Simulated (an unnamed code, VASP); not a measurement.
# One calculation of NbBr3, two programs

File INCAR:

```
PREC     = Accurate       # precision mode
ENCUT    = 600            # plane-wave cutoff, eV
EDIFF    = 1E-6           # SCF threshold, eV
ISMEAR   = 0              # smearing method
SIGMA    = 0.1            # smearing width, eV
LREAL    = False          # projectors in reciprocal space
LASPH    = True           # aspherical terms in the spheres
NELM     = 150            # most SCF steps
ALGO     = Normal         # electronic algorithm
ISIF     = 3              # what is computed and relaxed
LWAVE    = False          # write WAVECAR
LCHARG   = False          # write CHGCAR
ISPIN    = 2              # spin polarisation
MAGMOM   = 1.98 -0.11 -0.11 0 # initial moments
LORBIT   = 11             # projections on sites
LMAXMIX  = 4              # l up to which the mixer works
GGA      = PE             # functional
IBRION   = 2              # ionic algorithm
NSW      = 90             # ionic steps
EDIFFG   = -0.04          # ionic threshold
```

Contents of KPOINTS:

```
Automatic mesh
0
Gamma
  4 4 4
```

The input POSCAR:

```
NbBr3
1.0
    0.0000000000      4.1366142900      4.1366142900
    4.1366142900      0.0000000000      4.1366142900
    4.1366142900      4.1366142900      0.0000000000
Nb Br
1 3
Direct
    0.5000000000      0.5000000000      0.5000000000
    0.2500000000      0.2500000000      0.2500000000
    0.7500000000      0.7500000000      0.7500000000
    0.0000000000      0.0000000000      0.0000000000
```

Input for the unnamed code:

```yaml
crystal:
  lattice:
    - [0.0, 4.13661429, 4.13661429]
    - [4.13661429, 0.0, 4.13661429]
    - [4.13661429, 4.13661429, 0.0]
  atoms:
    - { symbol: Nb, position: [0.5, 0.5, 0.5] }
    - { symbol: Br, position: [0.25, 0.25, 0.25] }
    - { symbol: Br, position: [0.75, 0.75, 0.75] }
    - { symbol: Br, position: [0.0, 0.0, 0.0] }
basis:
  ecutwfc: 420
kpoints:
  mp_grid: { grid: [4, 4, 4] }
hamiltonian:
  xc: pbe
scf:
  occupations: { method: gaussian, width: 0.1 }
  lower_state_search: "off"
output:
  forces: true
  stress: true
  eigenvalues: true
  populations: true
magnetization:
  spin_polarized: true
relax:
  adjacent_minimum: "off"
  f_tol: 0.04
  max_steps: 70
  cell: { stress_tol: 0.4 }
```

Alike in both runs: task relaxation of cell and atoms; functional PBE; k mesh 4 × 4 × 4; occupations gaussian, width 0.1 eV; collinear spin.

```csv
,VASP,unnamed code
version,VASP 6.6.1,unnamed code
potentials or method,"VASP PAW PBE potentials, release 64 (Nb_sv, Br), cutoff 600 eV","scalar-relativistic, plane waves, PAW"
valence electrons in the cell,34,34
```

```tsv
	VASP	unnamed code	unnamed code less VASP
gap on the k mesh at the Fermi level, each at its own relaxed structure (eV)	none	none	-
net moment per atom (μB)	0.50	0.50	0.000
size of the moment on the site where the two differ most (μB)	1.69	1.80	+0.110
relaxed volume (Å³/atom)	22.58	22.64	+0.059
relaxed cell length with the largest relative difference (Å)	5.036	5.041	+0.0044
```

Site moments also hang on the region over which each program counts them. A gap of «none» marks a metal or a gap that the smearing closes. The unnamed code's warnings: no starting moments.

Noted on VASP's run: the volume moved by over 15 %.

Run times:

- unnamed code: 22 s of wall time on 1 thread of an Arm Neoverse V1, started by `dft run input.yaml --threads 1 --pin off --max-ram 2048MiB --backend cpu --events-out ev --progress --plain --runs-dir out`.

Each run was timed once on a host shared with other jobs, which can slow it. The unnamed code's time covers its whole relaxation, of 6 steps. The unnamed code was a development build. These times show the scale of the cost.
